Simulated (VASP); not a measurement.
**NiO (rocksalt type): electric field gradients with PBEsol**

NiO (rocksalt type):

```xyz
2
Lattice="0.0000 2.1085 2.1085 2.1085 0.0000 2.1085 2.1085 2.1085 0.0000" Properties=species:S:1:pos:R:3 pbc="T T T"
Ni    0.0000    0.0000    0.0000
O     2.1085    2.1085    2.1085
```

| Quantity | Value |
| --- | --- |
| Program | VASP 6.6.1 |
| Task | electric field gradients |
| Functional | PBEsol |
| Potentials or basis | VASP PAW PBE potentials, release 64 (Ni, O) |
| Cutoff | 520 eV |
| k mesh | 16 × 16 × 16 |
| Occupations | fermi-dirac, width 0.03 eV |
| Spin | collinear spin, ferromagnetic start |
| Starting moments | [1.5, 0.0] μB |
| Dipole correction | no |
| Further INCAR settings | ALGO = Normal; EDIFF = 1e-08; NBANDS = 19 |

* Pressure: -12.0 GPa
* Net moment: 1.55 μB per cell
* Site moments: Ni +1.28; O +0.23 μB
* Largest electric field gradient by atom: zero within the noise of the run
* Valence electrons inside the program's atomic spheres: Ni 8.96; O 4.92

Levels at points of the mesh, in eV from the Fermi level:
Spin up:
| k point | band 6 | band 7 | band 8 | band 9 | band 10 | band 11 | band 12 | band 13 |
| --- | --- | --- | --- | --- | --- | --- | --- | --- |
| (0.00, 0.00, 0.00) | -2.80 | -2.42 | -2.42 | -2.42 | 1.32 | 17.55 | 18.60 | 18.60 |
| (0.50, 0.00, 0.00) | -1.74 | -1.25 | 0.39 | 0.39 | 5.41 | 9.62 | 13.72 | 13.72 |
| (0.50, 0.50, 0.00) | -2.47 | -1.97 | -1.44 | -1.44 | 5.90 | 10.25 | 12.01 | 16.16 |
Spin down:
| k point | band 3 | band 4 | band 5 | band 6 | band 7 | band 8 | band 9 | band 10 | band 11 | band 12 |
| --- | --- | --- | --- | --- | --- | --- | --- | --- | --- | --- |
| (0.00, 0.00, 0.00) | -2.49 | -2.49 | -1.63 | -1.63 | -1.63 | -0.74 | -0.74 | 1.62 | 17.51 | 18.82 |
| (0.50, 0.00, 0.00) | -4.73 | -4.73 | -0.78 | -0.78 | -0.43 | 1.99 | 1.99 | 5.57 | 10.08 | 13.98 |
| (0.50, 0.50, 0.00) | -3.80 | -3.80 | -2.59 | -0.56 | -0.56 | -0.33 | 0.16 | 6.30 | 10.57 | 12.27 |

It took 78 s on 1 thread of Intel(R) Xeon(R) Platinum 8375C CPU @ 2.90GHz (Ice Lake) (shared host), peak memory 0.2 GiB.

Caveat: the cell stands under tension; the PAW data sets were made with another functional, which shifts forces and pressure a little; a cell with one magnetic atom can't hold antiferromagnetic order, which such compounds often take; semilocal functionals often make such compounds metallic where correlation or magnetic order opens a gap, which also shifts bond lengths. With open d or f shells a metallic result of PBEsol can be an artefact of self-interaction; +U or a hybrid may open a gap.
